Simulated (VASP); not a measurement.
Set up this calculation in VASP 6.6.1, as the native input.

```
Task                   : single point
Functional             : PBEsol
Potentials or basis    : VASP PAW PBE potentials, release 64 (Zn, O)
Cutoff                 : 520 eV
k mesh                 : 1 × 1 × 1
Occupations            : gaussian, width 0.03 eV
Spin                   : no spin polarisation
Dipole correction      : no
Further INCAR settings : LREAL = Auto; ALGO = Normal; EDIFF = 1e-06; NBANDS = 366; NELMDL = -8
```

The structure of ZnO lies in POSCAR:

```
ZnO
1.0
    9.7500000000      0.0000000000      0.0000000000
    0.0000000000     10.4140000000      0.0000000000
    0.0000000000      0.0000000000     22.0673593120
Zn O
36 36
Direct
    0.1666666700      0.0000000000      0.1132895000
    0.0000000000      0.2500000000      0.1558045100
    0.0001613200      0.0016390400      0.2429194000
    0.1667947800      0.2531852600      0.2822874300
    0.1670036900      0.0030202600      0.3745814600
    0.0003200200      0.2713582100      0.3987704500
    0.1666666700      0.5000000000      0.1132895000
    0.0000000000      0.7500000000      0.1558045100
   -0.0000291000      0.5017132200      0.2428930700
    0.1666476700      0.7530378900      0.2823334600
    0.1665106400      0.5029623800      0.3745865600
   -0.0000465300      0.7718008500      0.3988193700
    0.5000000000      0.0000000000      0.1132895000
    0.3333333300      0.2500000000      0.1558045100
    0.3334169900      0.0016655200      0.2429241600
    0.5001008200      0.2530229500      0.2823189100
    0.5002908600      0.0029729600      0.3745658900
    0.3336661900      0.2716350800      0.3987790900
    0.5000000000      0.5000000000      0.1132895000
    0.3333333300      0.7500000000      0.1558045100
    0.3333203600      0.5016731400      0.2429297700
    0.5000188200      0.7531793000      0.2822598500
    0.4999092900      0.5030733100      0.3745417500
    0.3332352400      0.7714988700      0.3987673100
    0.8333333300      0.0000000000      0.1132895000
    0.6666666700      0.2500000000      0.1558045100
    0.6667883100      0.0017135800      0.2428843400
    0.8334851700      0.2531083500      0.2823319500
    0.8334722500      0.0029844400      0.3745328200
    0.6668929900      0.2718071700      0.3987921400
    0.8333333300      0.5000000000      0.1132895000
    0.6666666700      0.7500000000      0.1558045100
    0.6666237200      0.5016048800      0.2429162500
    0.8332873300      0.7531061800      0.2823075900
    0.8333643400      0.5029846500      0.3745413300
    0.6666156400      0.7714320100      0.3987899700
    0.1666666700      0.1885000000      0.1132895000
    0.0000000000      0.4385000000      0.1558045100
    0.0001185300      0.1912969100      0.2428447800
    0.1666286700      0.4430606300      0.2850445900
    0.1669924900      0.1931475100      0.3702835500
   -0.0000999000      0.4471426100      0.4136224400
    0.1666666700      0.6885000000      0.1132895000
    0.0000000000      0.9385000000      0.1558045100
   -0.0000093200      0.6913353300      0.2428397400
    0.1667895700      0.9429719100      0.2850710800
    0.1665281300      0.6931238900      0.3703469000
    0.0002390400      0.9475964300      0.4136164000
    0.5000000000      0.1885000000      0.1132895000
    0.3333333300      0.4385000000      0.1558045100
    0.3334204300      0.1913024500      0.2428379200
    0.4999778800      0.4429492600      0.2850454300
    0.5003002900      0.1931563300      0.3703236700
    0.3332517500      0.4474103300      0.4135946300
    0.5000000000      0.6885000000      0.1132895000
    0.3333333300      0.9385000000      0.1558045100
    0.3333471400      0.6913200800      0.2428432500
    0.5001350700      0.9430666100      0.2850318200
    0.4999566700      0.6931852600      0.3702569600
    0.3336410200      0.9472834500      0.4136235200
    0.8333333300      0.1885000000      0.1132895000
    0.6666666700      0.4385000000      0.1558045100
    0.6667967700      0.1913576300      0.2428427400
    0.8333269500      0.4430171400      0.2850238500
    0.8334482600      0.1931555100      0.3703204200
    0.6666219100      0.4475809500      0.4136404000
    0.8333333300      0.6885000000      0.1132895000
    0.6666666700      0.9385000000      0.1558045100
    0.6666756300      0.6912693400      0.2428371400
    0.8334448600      0.9430159200      0.2850120800
    0.8334271900      0.6931623300      0.3703152200
    0.6669254800      0.9472236900      0.4136313500
```

The input as run:

INCAR

```
PREC     = Accurate       # precision mode
ENCUT    = 520            # plane-wave cutoff, eV
EDIFF    = 1E-6           # SCF threshold, eV
ISMEAR   = 0              # smearing method
SIGMA    = 0.03           # smearing width, eV
LREAL    = Auto         
LASPH    = True           # aspherical terms in the spheres
NELM     = 120            # most SCF steps
ALGO     = Normal         # electronic algorithm
ISIF     = 2              # what is computed and relaxed
LWAVE    = False          # write WAVECAR
LCHARG   = False          # write CHGCAR
GGA      = PS             # functional
NBANDS   = 366            # bands
GGA_COMPAT= False        
NELMDL   = -8
```

KPOINTS

```
Automatic mesh
0
Gamma
  1 1 1
```

Potentials or basis: VASP PAW PBE potentials, release 64 (Zn, O).

The run is started by

```console
$ cat potpaw_PBE.64/Zn/POTCAR potpaw_PBE.64/O/POTCAR > POTCAR
$ mpirun -np 1 vasp_gam > vasp.out
```

It gave:

- Largest force: 1.816 eV/Å
- Band gap on the k mesh: 0.65 eV

Caveat: the k points lie up to 0.64 Å⁻¹ apart; there is no dipole correction, which matters where the two faces differ; semilocal functionals underestimate gaps, and a narrow one can read as zero; the PAW data sets were made with another functional, which shifts forces and pressure a little.

Wall time 54 min on 1 thread of Intel Xeon 8259CL (shared host), peak memory 1.8 GiB.
